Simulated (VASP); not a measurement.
# Sb: single point with r2SCAN

Sb:

```
Sb
1.0
    -1.89333    1.89333    1.89333
     1.89333   -1.89333    1.89333
     1.89333    1.89333   -1.89333
Sb
1
Direct
  0.00000 0.00000 0.00000
```

This isn't the form of Sb at room conditions, which is rhombohedral.

- Program: VASP 6.6.1
- Task: single point
- Functional: r2SCAN
- Potentials or basis: VASP PAW PBE potentials, release 64 (Sb)
- Cutoff: 550 eV
- k mesh: 7 × 7 × 7
- Occupations: fermi-dirac, width 0.1 eV
- Spin: no spin polarisation
- Dipole correction: no
- Further INCAR settings: ALGO = Normal; EDIFF = 1e-06; NBANDS = 8

* Pressure: 0.0 GPa
* Band gap on the k mesh: zero (an odd number of electrons rules out a gap without spin polarisation)

Levels at points of the mesh, in eV from the Fermi level:
| k point | band 1 | band 2 | band 3 | band 4 | band 5 |
| --- | --- | --- | --- | --- | --- |
| (0.00, 0.00, 0.00) | -13.51 | 5.58 | 5.58 | 5.58 | 10.80 |

Wall time 25 s on 1 thread of AMD EPYC 7R13 Processor (Zen 3) (shared host), peak memory 0.12 GiB.

Caveat: the PAW data sets were made with another functional, which shifts forces and pressure a little; spin-orbit coupling is left out, which moves the levels of the heavy elements; an odd number of electrons without spin polarisation forces a metal; a magnetic or distorted state may lie lower.
